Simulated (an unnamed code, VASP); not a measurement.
C in VASP and in the unnamed code

```
CELL_PARAMETERS angstrom
2.45625 0.00000 0.00000
0.00000 4.25292 0.00000
0.00000 0.00000 6.90209
ATOMIC_POSITIONS crystal
C 0.50000 0.41664 0.75011
C 0.50000 0.91664 0.24989
C 0.50000 0.58336 0.24989
C 0.50000 0.08336 0.75011
C 0.00000 0.91664 0.75011
C 0.00000 0.41664 0.24989
C 0.00000 0.08336 0.24989
C 0.00000 0.58336 0.75011
```

Change from the starting cell: strain along c alone, the other axes held, atoms relaxed: -3.0 %.

Alike in both runs: functional r2SCAN; k mesh 14 × 8 × 6; occupations gaussian, width 0.1 eV; no spin polarisation.

The unnamed code relaxed the structure, and its values are those at the end. VASP's run is a single point on that final structure, the one shown.

|  | VASP | unnamed code |
| --- | --- | --- |
| version | VASP 6.6.1 | unnamed code |
| potentials or method | VASP PAW PBE potentials, release 64 (C) | scalar-relativistic, plane waves, PAW |
| plane-wave cutoff (eV) | 520 | 500 |
| valence electrons in the cell | 32 | 32 |

```csv
,VASP,unnamed code,unnamed code less VASP
gap on the k mesh at the Fermi level (eV),none,none,-
pressure (GPa),0.9,0.2,-0.66
```

VASP's potentials were made for PBE, not for r2SCAN. A gap of «none» marks a metal or a gap that the smearing closes. The functional is the same, so the differences come from potentials, cutoffs and numerics. The unnamed code's warnings: stress scf threshold loose.

Time and hardware:

|  | VASP | unnamed code |
| --- | --- | --- |
| wall time | not given | 48 s |
| run on | 1 core | 1 thread |
| processor | Intel Xeon 6975P-C (Granite Rapids) | AMD EPYC 7R43 (Zen 3) |
| launch command | `mpirun -np 1 vasp_std > vasp.out` | `dft run input.yaml --threads 1 --pin off --max-ram 2560MiB --backend cpu --events-out ev --progress --plain --runs-dir out` |

Each run was timed once on a shared host, so it is rough. The unnamed code's time covers its whole relaxation, of 2 steps. The unnamed code was a development build.
